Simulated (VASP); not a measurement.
# Ba2IrO6F (Fm-3m) in VASP: notebook

Ba2IrO6F is run at these levels: r2SCAN; tasks: single point.

Program: VASP 6.6.1. These are calculated values, not measurements. Logs are shortened: lines on timing, memory, paths and dates and some standing lists are left out, and cuts for length are marked.

## 1. The cell of the first run

It takes space group Fm-3m (No. 225, cubic). The conventional cell has a = 7.936 Å, b = 7.936 Å, c = 7.936 Å, α = 90.00°, β = 90.00°, γ = 90.00°. Within 2.4 Å of F (site symmetry m-3m) lie 6 O at 1.83 Å. Ir (site symmetry m-3m) has 6 O at 2.14 Å within 2.8 Å. Within 3.7 Å of Ba (site symmetry -43m) lie 12 O at 2.81 Å and 4 F at 3.44 Å and 4 Ir at 3.44 Å. O (site symmetry 4mm) has 1 F at 1.83 Å and 1 Ir at 2.14 Å within 2.4 Å.

## 2. Single point, r2SCAN

Contents of POSCAR:

```
Ba2IrO6F
1.0
    0.0000000000      3.9680948800      3.9680948800
    3.9680948800      0.0000000000      3.9680948800
    3.9680948800      3.9680948800      0.0000000000
F Ir Ba O
1 1 2 6
Direct
    0.0000000000      0.0000000000      0.0000000000
    0.5000000000      0.5000000000      0.5000000000
    0.2500000000      0.2500000000      0.2500000000
    0.7500000000      0.7500000000      0.7500000000
    0.7700000000      0.2300000000      0.2300000000
    0.2300000000      0.7700000000      0.2300000000
    0.2300000000      0.7700000000      0.7700000000
    0.7700000000      0.2300000000      0.7700000000
    0.2300000000      0.2300000000      0.7700000000
    0.7700000000      0.7700000000      0.2300000000
```

Contents of INCAR.step1:

```
PREC = Accurate ; ENCUT = 520
ISMEAR = -1 ; SIGMA = 0.1
LREAL = F ; LASPH = T
NELM = 100 ; NBANDS = 47
ISYM = 0 ; GGA = PE
ALGO = Normal ; EDIFF = 1E-4
LWAVE = T ; LCHARG = F
```

Contents of INCAR.step2:

```
PREC = Accurate ; ENCUT = 520
EDIFF = 1E-6 ; ISMEAR = -1
SIGMA = 0.1 ; LREAL = F
LASPH = T ; NELM = 100
ALGO = Normal ; ISIF = 2
LWAVE = F ; LCHARG = F
METAGGA = R2SCAN ; LMIXTAU = T
NBANDS = 47 ; ISYM = 0
ISTART = 1
```

Contents of KPOINTS:

```
regular mesh
0
Gamma
  4 4 4
```

Potentials or basis: VASP PAW PBE potentials, release 64 (F, Ir, Ba_sv, O).

Started as:

```console
$ cat potpaw_PBE.64/F/POTCAR potpaw_PBE.64/Ir/POTCAR potpaw_PBE.64/Ba_sv/POTCAR potpaw_PBE.64/O/POTCAR > POTCAR
$ cp INCAR.step1 INCAR
$ mpirun -np 1 vasp_std > vasp.out
$ cp INCAR.step2 INCAR
$ mpirun -np 1 vasp_std > vasp.out
```

OUTCAR:

```text
PREC = Accurate
   ENCUT = 520
   EDIFF = 1E-6
   ISMEAR = -1
   LREAL = F
   LASPH = T
   NELM = 100
   ISIF = 2
   METAGGA = R2SCAN
   ISYM = 0
   ISTART = 1

 ion  position               nearest neighbor table
   1  0.000  0.000  0.000-   5 1.83   6 1.83   7 1.83   8 1.83   9 1.83  10 1.83
   2  0.500  0.500  0.500-   5 2.14   6 2.14   7 2.14   8 2.14   9 2.14  10 2.14   3 3.44   3 3.44
                             3 3.44   4 3.44   3 3.44   4 3.44   4 3.44   4 3.44
   3  0.250  0.250  0.250-   5 2.81   8 2.81  10 2.81   6 2.81   7 2.81  10 2.81   7 2.81   8 2.81
                             9 2.81   5 2.81   6 2.81   9 2.81   2 3.44   2 3.44   2 3.44   2 3.44
   4  0.750  0.750  0.750-   7 2.81   8 2.81  10 2.81   5 2.81   6 2.81  10 2.81   5 2.81   8 2.81
                             9 2.81   6 2.81   7 2.81   9 2.81   2 3.44   2 3.44   2 3.44   2 3.44
   5  0.770  0.230  0.230-   1 1.83   2 2.14   4 2.81   4 2.81   3 2.81   3 2.81
   6  0.230  0.770  0.230-   1 1.83   2 2.14   4 2.81   4 2.81   3 2.81   3 2.81
   7  0.230  0.770  0.770-   1 1.83   2 2.14   4 2.81   4 2.81   3 2.81   3 2.81
   8  0.770  0.230  0.770-   1 1.83   2 2.14   4 2.81   4 2.81   3 2.81   3 2.81
   9  0.230  0.230  0.770-   1 1.83   2 2.14   4 2.81   4 2.81   3 2.81   3 2.81
  10  0.770  0.770  0.230-   1 1.83   2 2.14   4 2.81   4 2.81   3 2.81   3 2.81

IMPORTANT INFORMATION: All symmetrisations will be switched off!
NOSYMM: (Re-)initialisation of all symmetry stuff for point group C_1.

----------------------------------------------------------------------------------------

                                     Primitive cell

  volume of cell :     124.9615

  direct lattice vectors                    reciprocal lattice vectors
     0.000000000  3.968094880  3.968094880    -0.126005052  0.126005052  0.126005052
     3.968094880  0.000000000  3.968094880     0.126005052 -0.126005052  0.126005052
     3.968094880  3.968094880  0.000000000     0.126005052  0.126005052 -0.126005052

  length of vectors
     5.611733596  5.611733596  5.611733596     0.218247151  0.218247151  0.218247151

  position of ions in fractional coordinates (direct lattice)
     0.000000000  0.000000000  0.000000000
     0.500000000  0.500000000  0.500000000
     0.250000000  0.250000000  0.250000000
     0.750000000  0.750000000  0.750000000
     0.770000000  0.230000000  0.230000000
     0.230000000  0.770000000  0.230000000
     0.230000000  0.770000000  0.770000000
     0.770000000  0.230000000  0.770000000
     0.230000000  0.230000000  0.770000000
     0.770000000  0.770000000  0.230000000

  ion indices of the primitive-cell ions
   primitive index   ion index
[... 92 lines left out ...]
   PSTRESS=    0.0 pullay stress
   NELECT =      72.0000    total number of electrons
   NUPDOWN=      -1.0000    fix difference up-down
   EMIN   =  10.00;   EMAX   =-10.00  energy-range for DOS
   EFERMI =   0.00;   METHOD = LEGACY
   ISMEAR =    -1;   SIGMA  =   0.10  broadening in eV -4-tet -1-fermi 0-gaus
   EFERMI_NEDOS =   21; number of points for ismear=-14 and -15
   IALGO  =     38    algorithm
   IMIX   =      4    mixing-type and parameters
     AMIX     =   0.40;   BMIX     =  1.00
     AMIX_MAG =   1.60;   BMIX_MAG =  1.00
  volume/ion in A,a.u.               =      12.50        84.33
  Fermi-wavevector in a.u.,A,eV,Ry     =   1.362261  2.574300 25.249075  1.855755
  Thomas-Fermi vector in A             =   2.488766
   LORBIT       =      0    0 simple, 1 ext, 2 COOP (PROOUT), +10 PAW based schemes
   METAGGA = R2SCAN    functional components
   LHFCALC =     F    Hartree Fock is set to
   AEXX    =    0.0000 exact exchange contribution
   IVDW    =     0    specifies the selected vdW correction
   LEPSILON=     F    determine dielectric tensor
   LRPA    =     F    only Hartree local field effects (RPA)
 non-spin polarized calculation
  energy-cutoff  :      520.00
  volume of cell :      124.96
 maximum number of plane-waves:      3383
 NGX is ok and might be reduce to    42

 number of electron      72.0000008 magnetization

 Free energy of the ion-electron system (eV)
  ---------------------------------------------------
  ext. energy  EPLUGINS =         0.00000000
  ---------------------------------------------------
  free energy    TOTEN  =      -150.83361333 eV

  energy without entropy =     -150.47540067  energy(sigma->0) =     -150.65450700

 E-fermi :   2.9021     XC(G=0): -12.0065

 val. band max:        2.8938333692   @ k =   0.0000  -0.2500   0.2500
 cond. band min:       2.9140735046   @ k =   0.2500   0.2500   0.2500
 fundamental gap:      0.0202401353
 Fermi energy:         2.9020764200

 k-point     1 :       0.0000    0.0000    0.0000
  band No.  band energies     occupation
      1     -23.2670      2.00000
      2     -22.5534      2.00000
      3     -22.5148      2.00000
      4     -15.1567      2.00000
      5     -15.1566      2.00000
      6     -15.1566      2.00000
[... 1189 lines left out ...]
     46      11.9203      0.00000
     47      11.9746      0.00000

 [... further k-points ...]

------------------------ aborting loop because EDIFF is reached ----------------------------------------

  FORCE on cell =-STRESS in cart. coord.  units (eV):
  Direction    XX          YY          ZZ          XY          YZ          ZX
  --------------------------------------------------------------------------------------
  -------------------------------------------------------------------------------------
  Total        6.3827099      6.3828659      6.3827672      0.0000489      0.0000509      0.0000485
  in kB       81.8350865     81.8370867     81.8358213      0.0006266      0.0006531      0.0006224
  external PRESSURE =      81.8359981 kB  Pullay stress =       0.0000000 kB

 VOLUME and BASIS-vectors are now :
 -----------------------------------------------------------------------------
  energy-cutoff  :      520.00
  volume of cell :      124.96
      direct lattice vectors                 reciprocal lattice vectors
     0.000000000  3.968094880  3.968094880    -0.126005052  0.126005052  0.126005052
     3.968094880  0.000000000  3.968094880     0.126005052 -0.126005052  0.126005052
     3.968094880  3.968094880  0.000000000     0.126005052  0.126005052 -0.126005052

 POSITION                                       TOTAL-FORCE (eV/Angst)
 -----------------------------------------------------------------------------------
      0.00000      0.00000      0.00000        -0.000125     -0.000134      0.000017
      3.96809      3.96809      3.96809         0.000110      0.000147     -0.000016
      1.98405      1.98405      1.98405        -0.000008     -0.000021     -0.000018
      5.95214      5.95214      5.95214         0.000030      0.000018      0.000018
      1.82532      3.96809      3.96809         5.361287     -0.000025      0.000009
      3.96809      1.82532      3.96809        -0.000000      5.361270      0.000012
      6.11087      3.96809      3.96809        -5.361249     -0.000039     -0.000004
      3.96809      6.11087      3.96809        -0.000016     -5.361156     -0.000005
      3.96809      3.96809      1.82532        -0.000007     -0.000022      5.361351
      3.96809      3.96809      6.11087        -0.000021     -0.000039     -5.361362
 -----------------------------------------------------------------------------------
    total drift:                               -0.000032      0.000014      0.000007

  FREE ENERGIE OF THE ION-ELECTRON SYSTEM (eV)
  ---------------------------------------------------
  free  energy   TOTEN  =      -150.8336133258 eV

  energy  without entropy=     -150.4754006651  energy(sigma->0) =     -150.65450700
```

OUTCAR.step1:

```text
PREC = Accurate
   ENCUT = 520
   ISMEAR = -1
   LREAL = F
   LASPH = T
[... 1417 lines left out ...]
      6.11087      3.96809      3.96809        -5.207191      0.000193     -0.000037
      3.96809      6.11087      3.96809         0.000421     -5.206502     -0.000030
      3.96809      3.96809      1.82532         0.000446      0.000209      5.206760
      3.96809      3.96809      6.11087         0.000429      0.000201     -5.206715
 -----------------------------------------------------------------------------------
    total drift:                               -0.000176      0.000008      0.000023

  FREE ENERGIE OF THE ION-ELECTRON SYSTEM (eV)
  ---------------------------------------------------
  free  energy   TOTEN  =       -50.0608917462 eV

  energy  without entropy=      -49.7076558027  energy(sigma->0) =      -49.88427377
```

OSZICAR.step1:

```text
N       E                     dE             d eps       ncg     rms          rms(c)
DAV:   1     0.551447527787E+03    0.55145E+03   -0.37145E+04  3384   0.149E+03
DAV:   2    -0.180255433376E+02   -0.56947E+03   -0.54504E+03  4019   0.337E+02
DAV:   3    -0.669663882736E+02   -0.48941E+02   -0.46487E+02  4138   0.101E+02
DAV:   4    -0.689352157870E+02   -0.19688E+01   -0.19547E+01  4801   0.201E+01
DAV:   5    -0.689974333657E+02   -0.62218E-01   -0.62145E-01  4356   0.295E+00    0.374E+01
DAV:   6    -0.105970059957E+03   -0.36973E+02   -0.97657E+02  4481   0.820E+01    0.157E+02
DAV:   7    -0.685731645628E+02    0.37397E+02   -0.48011E+01  4368   0.500E+01    0.661E+01
DAV:   8    -0.547031866485E+02    0.13870E+02   -0.47945E+01  4443   0.494E+01    0.238E+01
DAV:   9    -0.501312799342E+02    0.45719E+01   -0.28011E+01  4487   0.148E+01    0.105E+01
DAV:  10    -0.502964032697E+02   -0.16512E+00   -0.21155E+00  4285   0.833E+00    0.561E+00
DAV:  11    -0.500774726889E+02    0.21893E+00   -0.36523E-01  4684   0.437E+00    0.228E+00
DAV:  12    -0.500662028573E+02    0.11270E-01   -0.59068E-02  4536   0.118E+00    0.783E-01
DAV:  13    -0.500636319826E+02    0.25709E-02   -0.86395E-03  4144   0.515E-01    0.623E-01
DAV:  14    -0.500615271191E+02    0.21049E-02   -0.11584E-02  4030   0.620E-01    0.413E-01
DAV:  15    -0.500612332299E+02    0.29389E-03   -0.23487E-03  4822   0.229E-01    0.282E-01
DAV:  16    -0.500608785440E+02    0.35469E-03   -0.13477E-03  4535   0.266E-01    0.399E-02
DAV:  17    -0.500608917462E+02   -0.13202E-04   -0.12514E-04  2140   0.811E-02
   1 F= -.50060892E+02 E0= -.49884274E+02  d E =-.353236E+00
```

It took 21 min on 1 thread of AMD EPYC 7R13 (Zen 3), shared host; peak memory 0.37 GiB.

Results:

| Quantity | Value |
| --- | --- |
| Free energy | -150.8336 eV |
| Pressure | 8.2 GPa |
| Largest force | 5.361 eV/Å |
| Band gap on the k mesh | zero (bands 36 and 37 overlap by 0.62 eV) |

Forces on the atoms (eV/Å):
```
F    0.000  0.000  0.000
Ir   0.000  0.000  0.000
Ba   0.000  0.000  0.000
Ba   0.000  0.000  0.000
O    5.361  0.000  0.000
O    0.000  5.361  0.000
O   -5.361  0.000  0.000
O    0.000 -5.361  0.000
O    0.000  0.000  5.361
O    0.000  0.000 -5.361
```

Caveat: the cell stands under pressure; the PAW data sets were made with another functional, which shifts forces and pressure a little; spin-orbit coupling is left out, which moves the levels of the heavy elements.

## 3. Single point, r2SCAN

POSCAR is that of step 2.

Contents of INCAR.step1:

```
SYSTEM = Ba2IrO6F
  PREC = Accurate
  ENCUT = 520
  ISMEAR = -1
  SIGMA = 0.1
  LREAL = .False.
  LASPH = .True.
  NELM = 100
  NBANDS = 47
  GGA = PE
  ALGO = Normal
  EDIFF = 1E-4
  LWAVE = .True.
  LCHARG = .False.
```

Contents of INCAR.step2:

```
SYSTEM = Ba2IrO6F
  PREC = Accurate
  ENCUT = 520
  EDIFF = 1E-6
  ISMEAR = -1
  SIGMA = 0.1
  LREAL = .False.
  LASPH = .True.
  NELM = 100
  ALGO = Normal
  ISIF = 2
  LWAVE = .False.
  LCHARG = .False.
  METAGGA = R2SCAN
  LMIXTAU = .True.
  NBANDS = 47
  ISTART = 1
```

Contents of KPOINTS:

```
Automatic mesh
0
Gamma
  4 4 4
  0 0 0
```

Potentials or basis: VASP PAW PBE potentials, release 64 (F, Ir, Ba_sv, O).

Started as:

```console
$ cat potpaw_PBE.64/F/POTCAR potpaw_PBE.64/Ir/POTCAR potpaw_PBE.64/Ba_sv/POTCAR potpaw_PBE.64/O/POTCAR > POTCAR
$ cp INCAR.step1 INCAR
$ mpirun -np 1 vasp_std > vasp.out
$ cp INCAR.step2 INCAR
$ mpirun -np 1 vasp_std > vasp.out
```

Run time: 4.3 min. Hardware: 1 thread of AMD EPYC 7R13 (Zen 3), shared host; peak memory 0.27 GiB.

It converged, with:

```
Free energy            : -150.8336 eV
Pressure               : 8.2 GPa
Largest force          : 5.362 eV/Å
Band gap on the k mesh : zero (bands 36 and 37 overlap by 0.62 eV)
```

Forces on the atoms (eV/Å):
```
F    0.000  0.000  0.000
Ir   0.000  0.000  0.000
Ba   0.000  0.000  0.000
Ba   0.000  0.000  0.000
O    5.362  0.000  0.000
O    0.000  5.362  0.000
O   -5.362  0.000  0.000
O    0.000 -5.362  0.000
O    0.000  0.000  5.362
O    0.000  0.000 -5.362
```

Levels at points of the mesh, in eV from the Fermi level:
| k point | band 34 | band 35 | band 36 | band 37 | band 38 | band 39 |
| --- | --- | --- | --- | --- | --- | --- |
| (0.00, 0.00, 0.00) | -0.45 | -0.45 | -0.45 | 0.74 | 0.74 | 0.74 |
| (0.50, 0.00, 0.00) | -0.97 | -0.81 | -0.81 | -0.09 | 0.07 | 0.07 |
| (0.50, 0.50, 0.00) | -0.62 | 0.52 | 0.52 | 0.77 | 0.77 | 0.78 |

Caveat: the cell stands under pressure; the PAW data sets were made with another functional, which shifts forces and pressure a little; spin-orbit coupling is left out, which moves the levels of the heavy elements.

The gap in the log of VASP goes by the Fermi energy; the results here count the filled bands.